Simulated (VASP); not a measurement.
A run of VASP 6.6.1 is set up as follows.

Contents of INCAR:

```
PREC = Accurate
ENCUT = 520
EDIFF = 1E-7
ISMEAR = 0
SIGMA = 0.1
LREAL = False
LASPH = True
NELM = 100
ALGO = Normal
ISIF = 2
LWAVE = False
LCHARG = False
GGA = PE
NBANDS = 27
```

Contents of KPOINTS:

```
Automatic mesh
0
Gamma
  4 4 4
```

The input POSCAR:

```
Be3P4Os
1.0
    4.9553734500      0.0000000000      0.0000000000
    0.0000000000      4.9553734500      0.0000000000
    0.0000000000      0.0000000000      4.9553734500
Be P Os
3 4 1
Direct
    0.0000000000      0.0000000000      0.5000000000
    0.0000000000      0.5000000000      0.0000000000
    0.5000000000      0.0000000000      0.0000000000
    0.0000000000      0.0000000000      0.0000000000
    0.5000000000      0.5000000000      0.0000000000
    0.5000000000      0.0000000000      0.5000000000
    0.0000000000      0.5000000000      0.5000000000
    0.5000000000      0.5000000000      0.5000000000
```

Potentials or basis: VASP PAW PBE potentials, release 64 (Be, P, Os).

Run with:

```sh
$ cat potpaw_PBE.64/Be/POTCAR potpaw_PBE.64/P/POTCAR potpaw_PBE.64/Os/POTCAR > POTCAR
$ mpirun -np 1 vasp_std > vasp.out
```

Problem. Estimate the pressure.

Solution. -13.3 GPa.

Problem. Estimate the band gap on the k mesh.

Solution. Zero (bands 17 and 18 overlap by 2.65 eV).

Caveat: the cell stands under tension; spin-orbit coupling is left out, which moves the levels of the heavy elements.

Cost: the PBE single point behind this (8 atoms in its input) needed 36 s (wall time) on one MPI rank of AMD EPYC 7R13 (Zen 3). The host was shared with other jobs, which can slow a run.
